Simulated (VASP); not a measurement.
# Co: single point with BLYP

Crystal: Co.

```xyz
1
Lattice="-1.4037 1.4037 1.4037 1.4037 -1.4037 1.4037 1.4037 1.4037 -1.4037" Properties=species:S:1:pos:R:3 pbc="T T T"
Co    0.0000    0.0000    0.0000
```

```yaml
Program: VASP 6.6.1
Task: single point
Functional: BLYP
Potentials_or_basis: VASP PAW PBE potentials, release 64 (Co)
Cutoff: 520 eV
k_mesh: 18 × 18 × 18
Occupations: fermi-dirac, width 0.1 eV
Spin: no spin polarisation
Dipole_correction: no
Further_INCAR_settings: ALGO = Normal; EDIFF = 1e-06; NBANDS = 10
```

- Pressure: -0.2 GPa

Levels at points of the mesh, in eV from the Fermi level:
| k point | band 1 | band 2 | band 3 | band 4 | band 5 | band 6 | band 7 | band 8 | band 9 | band 10 |
| --- | --- | --- | --- | --- | --- | --- | --- | --- | --- | --- |
| (0.00, 0.00, 0.00) | -8.44 | -1.72 | -1.72 | -1.72 | -0.27 | -0.27 | 25.93 | 25.93 | 25.93 | 31.25 |
| (0.50, 0.00, 0.00) | -4.31 | -2.75 | -0.31 | -0.09 | 0.68 | 0.85 | 7.39 | 19.00 | 20.28 | 24.19 |
| (0.50, 0.50, 0.50) | -3.96 | -3.96 | 0.59 | 0.59 | 0.59 | 10.08 | 10.08 | 10.08 | 16.32 | 16.32 |

Wall time 12 s on 1 thread of Intel Xeon 6975P-C, with other jobs on the host, peak memory 0.13 GiB.

Caveat: the PAW data sets were made with another functional, which shifts forces and pressure a little; the run has no spin polarisation. Spin polarisation is off, so any magnetic state and its effect on volume and gap are missing.
